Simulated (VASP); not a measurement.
ZrSn3O8:

```xyz
12
Lattice="3.2960 0.0000 0.0000 0.0000 6.5920 0.0000 0.0000 0.0000 4.7910" Properties=species:S:1:pos:R:3 pbc="T T T"
Sn    1.6480    1.6480    2.3955
Sn    1.6480    4.9440    2.3955
Sn    0.0000    3.2960    0.0000
Zr    0.0000    0.0000    0.0000
O     1.6480    0.0000    1.4507
O     0.0000    1.6480    0.9448
O     0.0000    1.6480    3.3403
O     1.6480    0.0000    3.8462
O     1.6480    3.2960    1.4507
O     0.0000    4.9440    0.9448
O     0.0000    4.9440    3.3403
O     1.6480    3.2960    3.8462
```

```yaml
Program: VASP 6.6.1
Task: relaxation of cell and atoms
Functional: PBE
Potentials_or_basis: VASP PAW PBE potentials, release 64 (Sn_d, Zr_sv, O)
Cutoff: 600 eV
k_mesh: 8 × 4 × 6
Occupations: fermi-dirac, width 0.02 eV
Spin: no spin polarisation
```

At the start: pressure 109.0 GPa; volume 8.67 Å³/atom.

Question: How do energy, volume and symmetry change on relaxing?

Answer: Over 32 steps the energy falls by 776.9 meV/atom and the volume is 11.86 Å³/atom (+36.7 %); space group Pmm2 (No. 25, to 0.1 Å) before and after.

Step by step:
| step | energy change (eV) | largest force (eV/Å) | pressure (GPa) | volume (Å³) |
| --- | --- | --- | --- | --- |
| 1 | 0.0000 | 1.6455 | 109.01 | 104.10 |
| 2 | 5.3236 | 2.0801 | -38.53 | 220.74 |
| 3 | -8.8591 | 1.0566 | -7.26 | 143.59 |
| 4 | -8.9857 | 0.9217 | -2.38 | 139.78 |
| 5 | -9.0027 | 0.8467 | 0.42 | 137.83 |
| 6 | -9.0003 | 0.8755 | -0.66 | 138.57 |
| 7 | -9.1001 | 0.5517 | -0.82 | 139.28 |
| 8 | -9.1390 | 0.7932 | -0.76 | 140.06 |
| 9 | -9.2148 | 0.6323 | 0.35 | 139.84 |
| 10 | -9.2637 | 0.4839 | 2.33 | 139.51 |
| 11 | -9.3089 | 0.2652 | -0.18 | 141.87 |
| 12 | -9.3095 | 0.2778 | -0.50 | 142.19 |
| 13 | -9.3170 | 0.0988 | -0.13 | 142.13 |
| 14 | -9.3170 | 0.0771 | -0.16 | 142.14 |
| 15 | -9.3182 | 0.0617 | 0.17 | 141.95 |
| 16 | -9.3185 | 0.0601 | 0.41 | 141.81 |
| 17 | -9.3194 | 0.0475 | 0.24 | 141.96 |
| 18 | -9.3201 | 0.0632 | -0.03 | 142.20 |
| 19 | -9.3202 | 0.0797 | -0.16 | 142.31 |
| 20 | -9.3211 | 0.0419 | -0.15 | 142.33 |
| 21 | -9.3217 | 0.0994 | -0.10 | 142.37 |
| 22 | -9.3223 | 0.0443 | 0.05 | 142.28 |
| 23 | -9.3223 | 0.0369 | 0.09 | 142.26 |
| 24 | -9.3226 | 0.0201 | -0.03 | 142.34 |
| 25 | -9.3226 | 0.0266 | -0.05 | 142.36 |
| 26 | -9.3227 | 0.0137 | -0.02 | 142.32 |
| 27 | -9.3227 | 0.0120 | 0.01 | 142.30 |
| 28 | -9.3227 | 0.0086 | -0.01 | 142.30 |
| 29 | -9.3228 | 0.0098 | -0.02 | 142.30 |
| 30 | -9.3228 | 0.0118 | 0.01 | 142.27 |
| 31 | -9.3228 | 0.0119 | 0.01 | 142.27 |
| 32 | -9.3228 | 0.0039 | 0.01 | 142.27 |

Final structure:
```
Sn Zr O
1.0
     3.55102    0.00000    0.00000
     0.00000    7.33244    0.00000
     0.00000    0.00000    5.46398
Sn Zr O
3 1 8
Cartesian
  1.7755 1.8225 2.6967
  1.7755 5.5099 2.6967
  0.0000 3.6662 0.0676
  0.0000 0.0000 5.4473
  1.7755 0.0000 1.7118
  0.0000 1.8418 0.9837
  0.0000 1.7647 3.7211
  1.7755 0.0000 4.4866
  1.7755 3.6662 1.7706
  0.0000 5.4906 0.9837
  0.0000 5.5677 3.7211
  1.7755 3.6662 4.4970
```

Caveat: the volume moved by over 15 % at a fixed basis, so the end points are rough.

Cost: the PBE cell relaxation behind this (12 atoms in its input) took 53 min on 4 MPI ranks of Intel Xeon Platinum 8488C (Sapphire Rapids). Command: `mpirun -np 4 vasp_std > vasp.out`. The host was shared, so the time is rough.
